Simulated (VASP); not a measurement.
# Na4AgS3 (F-43m) in VASP: further runs

The runs below take Na4AgS3 through relaxation of cell and atoms, single point, with PBE.

All numbers are computed with VASP 6.6.1; they aren't measurements. Logs are shortened: lines on timing, memory, paths and dates and some standing lists are left out, and cuts for length are marked.

## 1. The cell of the first run

The structure is cubic, space group F-43m (No. 216). Conventional cell: a = 9.325 Å, b = 9.325 Å, c = 9.325 Å, α = 90.00°, β = 90.00°, γ = 90.00°. Na (site symmetry 3m) has 2 S at 1.98 to 2.06 Å within 2.6 Å. Within 5.1 Å of Ag (site symmetry -43m) lie 12 Na at 3.87 Å and 14 S at 4.04 to 4.66 Å. S (site symmetry -43m) has 12 Na at 3.86 Å and 4 Ag at 4.04 Å and 10 S at 4.04 to 4.66 Å within 5.1 Å. Within 2.6 Å of S (site symmetry -43m) lie 4 Na at 1.98 Å. S (site symmetry -43m) has 4 Na at 2.06 Å within 2.7 Å.

The cell was generated, and may not be a known phase.

## 2. Relaxation of cell and atoms, PBE

Input file INCAR:

```
SYSTEM = Na4AgS3
PREC = Accurate
ENCUT = 500
EDIFF = 1E-7
ISMEAR = 0
SIGMA = 0.15
LREAL = .FALSE.
LASPH = .TRUE.
NELM = 120
ALGO = Normal
ISIF = 3
LWAVE = .FALSE.
LCHARG = .FALSE.
GGA = PE
IBRION = 2
NSW = 36
EDIFFG = -0.08
GGA_COMPAT = .FALSE.
NELMIN = 4
```

Input file KPOINTS:

```
regular mesh
0
G
  2 2 2
  0 0 0
```

Input file POSCAR:

```
Na4AgS3
1.0
    0.0000000000      4.6626427400      4.6626427400
    4.6626427400      0.0000000000      4.6626427400
    4.6626427400      4.6626427400      0.0000000000
Na Ag S
4 1 3
Direct
    0.6223127100      0.6223127100      0.6223127100
    0.6223127100      0.6223127100      0.1330618800
    0.6223127100      0.1330618800      0.6223127100
    0.1330618800      0.6223127100      0.6223127100
    0.0000000000      0.0000000000      0.0000000000
    0.2500000000      0.2500000000      0.2500000000
    0.5000000000      0.5000000000      0.5000000000
    0.7500000000      0.7500000000      0.7500000000
```

Potentials or basis: VASP PAW PBE potentials, release 64 (Na_pv, Ag, S).

The run is started by

```bash
$ cat potpaw_PBE.64/Na_pv/POTCAR potpaw_PBE.64/Ag/POTCAR potpaw_PBE.64/S/POTCAR > POTCAR
$ mpirun -np 1 vasp_std > vasp.out
```

OUTCAR:

```text
SYSTEM = Na4AgS3
   PREC = Accurate
   ENCUT = 500
   EDIFF = 1E-7
   ISMEAR = 0
   LREAL = .FALSE.
   LASPH = .TRUE.
   NELM = 120
   ISIF = 3
   GGA = PE
   IBRION = 2
   NSW = 36
   EDIFFG = -0.08
   NELMIN = 4

 ion  position               nearest neighbor table
   1  0.622  0.622  0.622-   7 1.98   8 2.06
   2  0.622  0.622  0.133-   7 1.98   8 2.06
   3  0.622  0.133  0.622-   7 1.98   8 2.06
   4  0.133  0.622  0.622-   7 1.98   8 2.06
   5  0.000  0.000  0.000-
   6  0.250  0.250  0.250-
   7  0.500  0.500  0.500-   2 1.98   3 1.98   4 1.98   1 1.98
   8  0.750  0.750  0.750-   1 2.06   2 2.06   3 2.06   4 2.06

  LATTYP: Found a face centered cubic cell.
 ALAT       =     9.3252854800

  Lattice vectors:

 A1 = (   0.0000000000,   4.6626427400,   4.6626427400)
 A2 = (   4.6626427400,   0.0000000000,   4.6626427400)
 A3 = (   4.6626427400,   4.6626427400,   0.0000000000)

Analysis of symmetry for initial positions (statically):
=====================================================================
 Subroutine PRICEL returns:
 Original cell was already a primitive cell.

 Routine SETGRP: Setting up the symmetry group for a
 face centered cubic supercell.

 Subroutine GETGRP returns: Found 24 space group operations
 (whereof 24 operations were pure point group operations)
 out of a pool of 48 trial point group operations.

The static configuration has the point symmetry T_d .

Analysis of symmetry for dynamics (positions and initial velocities):
=====================================================================
 Subroutine PRICEL returns:
 Original cell was already a primitive cell.

 Routine SETGRP: Setting up the symmetry group for a
 face centered cubic supercell.

 Subroutine GETGRP returns: Found 24 space group operations
 (whereof 24 operations were pure point group operations)
 out of a pool of 48 trial point group operations.

The dynamic configuration has the point symmetry T_d .

 Subroutine INISYM returns: Found 24 space group operations
 (whereof 24 operations are pure point group operations),
 and found     1 'primitive' translations

----------------------------------------------------------------------------------------

                                     Primitive cell

  volume of cell :     202.7339

  direct lattice vectors                    reciprocal lattice vectors
     0.000000000  4.662642740  4.662642740    -0.107235323  0.107235323  0.107235323
     4.662642740  0.000000000  4.662642740     0.107235323 -0.107235323  0.107235323
     4.662642740  4.662642740  0.000000000     0.107235323  0.107235323 -0.107235323

  length of vectors
     6.593972599  6.593972599  6.593972599     0.185737028  0.185737028  0.185737028

  position of ions in fractional coordinates (direct lattice)
     0.622312710  0.622312710  0.622312710
     0.622312710  0.622312710  0.133061880
     0.622312710  0.133061880  0.622312710
     0.133061880  0.622312710  0.622312710
     0.000000000  0.000000000  0.000000000
     0.250000000  0.250000000  0.250000000
     0.500000000  0.500000000  0.500000000
     0.750000000  0.750000000  0.750000000

  ion indices of the primitive-cell ions
   primitive index   ion index
                 1           1
                 2           2
                 3           3
                 4           4
                 5           5
                 6           6
                 7           7
                 8           8

----------------------------------------------------------------------------------------

 KPOINTS: regular mesh

Automatic generation of k-mesh.
 Grid dimensions read from file:
 generate k-points for:    2    2    2

 Generating k-lattice:

  Cartesian coordinates                     Fractional coordinates (reciprocal lattice)
    -0.053617661  0.053617661  0.053617661     0.500000000  0.000000000  0.000000000
     0.053617661 -0.053617661  0.053617661     0.000000000  0.500000000  0.000000000
     0.053617661  0.053617661 -0.053617661     0.000000000  0.000000000  0.500000000

  Length of vectors
     0.092868514  0.092868514  0.092868514

  Shift w.r.t. Gamma in fractional coordinates (k-lattice)
     0.000000000  0.000000000  0.000000000

 Subroutine IBZKPT returns following result:
 ===========================================

 Found      3 irreducible k-points:

 Following reciprocal coordinates:
            Coordinates               Weight
  0.000000  0.000000  0.000000      1.000000
  0.500000  0.000000  0.000000      4.000000
  0.500000  0.500000  0.000000      3.000000
   k-points           NKPTS =      3   k-points in BZ     NKDIM =      3   number of bands    NBANDS=     34
   number of dos      NEDOS =    301   number of ions     NIONS =      8
   total plane-waves  NPLWV = 110592
   dimension x,y,z NGX =    48 NGY =   48 NGZ =   48
   dimension x,y,z NGXF=    96 NGYF=   96 NGZF=   96
   ions per type =               4   1   3
   NGX,Y,Z   is equivalent  to a cutoff of  12.10, 12.10, 12.10 a.u.
   NGXF,Y,Z  is equivalent  to a cutoff of  24.20, 24.20, 24.20 a.u.
 SYSTEM =  Na4AgS3
   PREC   = accura    normal or accurate (medium, high low for compatibility)
   ISTART =      0    job   : 0-new  1-cont  2-samecut
   ICHARG =      2    charge: 1-file 2-atom 10-const
   ISPIN  =      1    spin polarized calculation?
   LNONCOLLINEAR =      F non collinear calculations
   LSORBIT =      F    spin-orbit coupling
   LASPH  =      T    aspherical Exc in radial PAW
   ENCUT  =  500.0 eV  36.75 Ry    6.06 a.u.  12.02 12.02 12.02*2*pi/ulx,y,z
   NELM   =    120;   NELMIN=  4; NELMDL= -5     # of ELM steps
   EDIFF  = 0.1E-06   stopping-criterion for ELM
   LREAL  =      F    real-space projection
   EDIFFG = -.8E-01   stopping-criterion for IOM
   NSW    =     36    number of steps for IOM
   IBRION =      2    ionic relax: 0-MD 1-quasi-New 2-CG
   NFREE  =      1    steps in history (QN), initial steepest desc. (CG)
   ISIF   =      3    stress and relaxation
   ISYM   =      2    0-nonsym 1-usesym 2-fastsym
   POTIM  = 0.5000    time-step for ionic-motion
   TEBEG  =    0.0;   TEEND  =   0.0 temperature during run
   PSTRESS=    0.0 pullay stress
   NELECT =      57.0000    total number of electrons
   NUPDOWN=      -1.0000    fix difference up-down
   EMIN   =  10.00;   EMAX   =-10.00  energy-range for DOS
   EFERMI =   0.00;   METHOD = LEGACY
   ISMEAR =     0;   SIGMA  =   0.15  broadening in eV -4-tet -1-fermi 0-gaus
   EFERMI_NEDOS =   21; number of points for ismear=-14 and -15
   IALGO  =     38    algorithm
   IMIX   =      4    mixing-type and parameters
     AMIX     =   0.40;   BMIX     =  1.00
     AMIX_MAG =   1.60;   BMIX_MAG =  1.00
  volume/ion in A,a.u.               =      25.34       171.01
  Fermi-wavevector in a.u.,A,eV,Ry     =   1.072484  2.026702 15.649731  1.150223
  Thomas-Fermi vector in A             =   2.208256
   LORBIT       =      0    0 simple, 1 ext, 2 COOP (PROOUT), +10 PAW based schemes
   GGA     = PE    functional components
   LHFCALC =     F    Hartree Fock is set to
   AEXX    =    0.0000 exact exchange contribution
   IVDW    =     0    specifies the selected vdW correction
   LEPSILON=     F    determine dielectric tensor
   LRPA    =     F    only Hartree local field effects (RPA)
 conjugate gradient relaxation of ions
 non-spin polarized calculation
 Gauss-broadening in eV      SIGMA  =   0.15
  energy-cutoff  :      500.00
  volume of cell :      202.73
 maximum number of plane-waves:      5168
   NGX = 25   NGY = 25   NGZ = 25

--------------------------------------- Ionic step        1  -------------------------------------------

 number of electron      56.9999992 magnetization

 Free energy of the ion-electron system (eV)
  ---------------------------------------------------
  ext. energy  EPLUGINS =         0.00000000
  ---------------------------------------------------
  free energy    TOTEN  =       -10.79306762 eV

  energy without entropy =      -10.63972110  energy(sigma->0) =      -10.71639436

 E-fermi :   0.5064     XC(G=0):  -7.7951

 val. band max:        0.4636051230   @ k =   0.5000   0.0000   0.0000
 cond. band min:       1.4634397065   @ k =   0.5000   0.0000   0.0000
 fundamental gap:      0.9998345834
 Fermi energy:         0.5063674240

 k-point     1 :       0.0000    0.0000    0.0000
  band No.  band energies     occupation
      1     -22.3054      2.00000
      2     -21.9265      2.00000
      3     -21.9265      2.00000
      4     -21.9265      2.00000
      5     -21.5625      2.00000
      6     -21.5625      2.00000
[... 374 lines left out ...]
 POSITION                                       TOTAL-FORCE (eV/Angst)
 -----------------------------------------------------------------------------------
      7.40150      7.40150      7.40150        -0.272918     -0.272918     -0.272918
      4.38744      4.38744      7.40150         0.272918      0.272918     -0.272918
      4.38744      7.40150      4.38744         0.272918     -0.272918      0.272918
      7.40150      4.38744      4.38744        -0.272918      0.272918      0.272918
      0.00000      0.00000      0.00000         0.000000      0.000000      0.000000
      2.94724      2.94724      2.94724         0.000000      0.000000      0.000000
      5.89447      5.89447      5.89447         0.000000      0.000000      0.000000
      8.84171      8.84171      8.84171         0.000000      0.000000      0.000000
 -----------------------------------------------------------------------------------
    total drift:                               -0.000040     -0.000040     -0.000038

  FREE ENERGIE OF THE ION-ELECTRON SYSTEM (eV)
  ---------------------------------------------------
  free  energy   TOTEN  =       -19.5598426723 eV

  energy  without entropy=      -19.3700557943  energy(sigma->0) =      -19.46494923

--------------------------------------- Ionic step        8  -------------------------------------------

 number of electron      56.9999951 magnetization

 Free energy of the ion-electron system (eV)
  ---------------------------------------------------
  ext. energy  EPLUGINS =         0.00000000
  ---------------------------------------------------
  free energy    TOTEN  =       -19.61273216 eV

  energy without entropy =      -19.41895347  energy(sigma->0) =      -19.51584281

 E-fermi :  -2.2129     XC(G=0):  -5.2679

 val. band max:       -2.2717638900   @ k =   0.5000   0.5000   0.0000
 cond. band min:      -2.0137021234   @ k =   0.5000   0.0000   0.0000
 fundamental gap:      0.2580617667
 Fermi energy:        -2.2128885457

 k-point     1 :       0.0000    0.0000    0.0000
  band No.  band energies     occupation
      1     -24.7896      2.00000
      2     -24.7896      2.00000
      3     -24.7894      2.00000
      4     -24.7894      2.00000
      5     -24.7894      2.00000
      6     -24.7866      2.00000
[... 122 lines left out ...]
 POSITION                                       TOTAL-FORCE (eV/Angst)
 -----------------------------------------------------------------------------------
      7.41950      7.41950      7.41950        -0.036441     -0.036441     -0.036441
      4.44843      4.44843      7.41950         0.036441      0.036441     -0.036441
      4.44843      7.41950      4.44843         0.036441     -0.036441      0.036441
      7.41950      4.44843      4.44843        -0.036441      0.036441      0.036441
      0.00000      0.00000      0.00000         0.000000      0.000000      0.000000
      2.96698      2.96698      2.96698         0.000000      0.000000     -0.000000
      5.93397      5.93397      5.93397         0.000000      0.000000     -0.000000
      8.90095      8.90095      8.90095         0.000000      0.000000     -0.000000
 -----------------------------------------------------------------------------------
    total drift:                               -0.000030     -0.000030     -0.000030

  FREE ENERGIE OF THE ION-ELECTRON SYSTEM (eV)
  ---------------------------------------------------
  free  energy   TOTEN  =       -19.6127321568 eV

  energy  without entropy=      -19.4189534670  energy(sigma->0) =      -19.51584281

 reached required accuracy - stopping structural energy minimisation
```

It took 4 min on 1 thread of Intel Xeon 8481C, shared host; peak memory 0.34 GiB.

What came out:

```yaml
Free_energy: -19.6127 eV
Relaxed_volume: 52.24 Å³/atom
Relaxed_cell: a = 8.392 Å, b = 8.392 Å, c = 8.392 Å, α = 60.00°, β = 60.00°, γ = 60.00°
Space_group_after_relaxing_to_0.1_Å: F-43m (No. 216)
Energy_gained_by_relaxing: 1102.5 meV/atom
Ionic_steps: 8
Pressure_after_relaxing: -0.2 GPa
Largest_force_after_relaxing: 0.063 eV/Å
Band_gap_on_the_k_mesh: zero (an odd number of electrons rules out a gap without spin polarisation)
```

Forces on the atoms (eV/Å):
```
Na  -0.036 -0.036 -0.036
Na   0.036  0.036 -0.036
Na   0.036 -0.036  0.036
Na  -0.036  0.036  0.036
Ag   0.000  0.000  0.000
S    0.000  0.000  0.000
S    0.000  0.000  0.000
S    0.000  0.000  0.000
```

Step by step:
```
step  energy change (eV)  largest force (eV/Å)  pressure (GPa)  volume (Å³)
   1              0.0000                1.9670           24.61       202.73
   2             -8.3077                0.8677            2.33       339.74
   3             -8.5389                0.8907            1.30       365.27
   4             -8.6269                0.8260           -0.03       420.09
   5             -8.6415                0.8500            0.20       408.01
   6             -8.6427                0.8595            0.30       402.94
   7             -8.7668                0.4727            0.04       409.60
   8             -8.8197                0.0631           -0.19       417.89
```

Final structure:
```
CELL_PARAMETERS angstrom
0.00000 5.93397 5.93397
5.93397 0.00000 5.93397
5.93397 5.93397 0.00000
ATOMIC_POSITIONS crystal
Na 0.62517 0.62517 0.62517
Na 0.62517 0.62517 0.12448
Na 0.62517 0.12448 0.62517
Na 0.12448 0.62517 0.62517
Ag 0.00000 0.00000 0.00000
S 0.25000 0.25000 0.25000
S 0.50000 0.50000 0.50000
S 0.75000 0.75000 0.75000
```

Levels at points of the mesh, in eV from the Fermi level:
| k point | band 27 | band 28 | band 29 | band 30 | band 31 | band 32 |
| --- | --- | --- | --- | --- | --- | --- |
| (0.00, 0.00, 0.00) | -0.15 | -0.07 | -0.07 | -0.07 | 3.54 | 3.88 |
| (0.50, 0.00, 0.00) | -0.16 | -0.07 | -0.07 | 0.20 | 3.03 | 3.80 |
| (0.50, 0.50, 0.00) | -0.16 | -0.06 | -0.06 | 0.21 | 3.17 | 3.93 |

Caveat: the k points lie up to 0.46 Å⁻¹ apart in the final cell, too coarse for converged energies and pressures of a metal; the volume moved by over 15 % at a fixed basis, so the end points are rough; the relaxation stopped at a loose force limit of 0.08 eV/Å, so its end isn't a converged minimum.

[end of part 1 of 2]

The gap in the log of VASP goes by the Fermi energy; the results here count the filled bands.